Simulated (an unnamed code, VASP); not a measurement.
PtSe2 in VASP and in the unnamed code

INCAR

```
SYSTEM = PtSe2
PREC = Accurate
ENCUT = 600
EDIFF = 1E-6
ISMEAR = -1
SIGMA = 0.1
LREAL = .FALSE.
LASPH = .TRUE.
NELM = 100
ALGO = Normal
ISIF = 3
LWAVE = .FALSE.
LCHARG = .FALSE.
GGA = PE
IBRION = 2
NSW = 60
EDIFFG = -0.01
```

File KPOINTS:

```
regular mesh
0
G
  10 10 7
  0 0 0
```

The input POSCAR:

```
PtSe2
1.0
    3.7240000000      0.0000000000      0.0000000000
   -1.8620000000      3.2250786000      0.0000000000
    0.0000000000      0.0000000000      5.0620000000
Pt Se
1 2
Direct
    0.0000000000      0.0000000000      0.0000000000
    0.3333333300      0.6666666700      0.2500000000
    0.6666666700      0.3333333300      0.7500000000
```

Input for the unnamed code:

```yaml
crystal:
  lattice:
    - [3.724, 0.0, 0.0]
    - [-1.862, 3.2250786, 0.0]
    - [0.0, 0.0, 5.062]
  atoms:
    - { symbol: Pt, position: [0.0, 0.0, 0.0] }
    - { symbol: Se, position: [0.33333333, 0.66666667, 0.25] }
    - { symbol: Se, position: [0.66666667, 0.33333333, 0.75] }
kpoints:
  mp_grid:
    grid: [10, 10, 7]
    shift: [0.0, 0.0, 0.0]
hamiltonian:
  xc: pbe
  dispersion: none
scf:
  occupations:
    method: fermi_dirac
relax:
  max_steps: 40
  cell: {}
```

Alike in both runs: task relaxation of cell and atoms; functional PBE; k mesh 10 × 10 × 7; no spin polarisation.

```csv
,VASP,unnamed code
version,VASP 6.6.1,unnamed code
potentials or method,"VASP PAW PBE potentials, release 64 (Pt, Se)","plane waves, PAW"
plane-wave cutoff (eV),600,420
occupations,"fermi-dirac, width 0.1 eV",fermi-dirac
valence electrons in the cell,22,50
```

```csv
,VASP,unnamed code,unnamed code less VASP
relaxed volume (Å³/atom),25.52,25.34,-0.182
relaxed cell length with the largest relative difference (Å),6.272,6.225,-0.0469
```

VASP's potentials hold 22 valence electrons a cell and the unnamed code's 50, so a difference there can come from the potentials and not from the codes.

Spin-orbit coupling is off throughout. Noted on VASP's run: the volume moved by over 15 %.
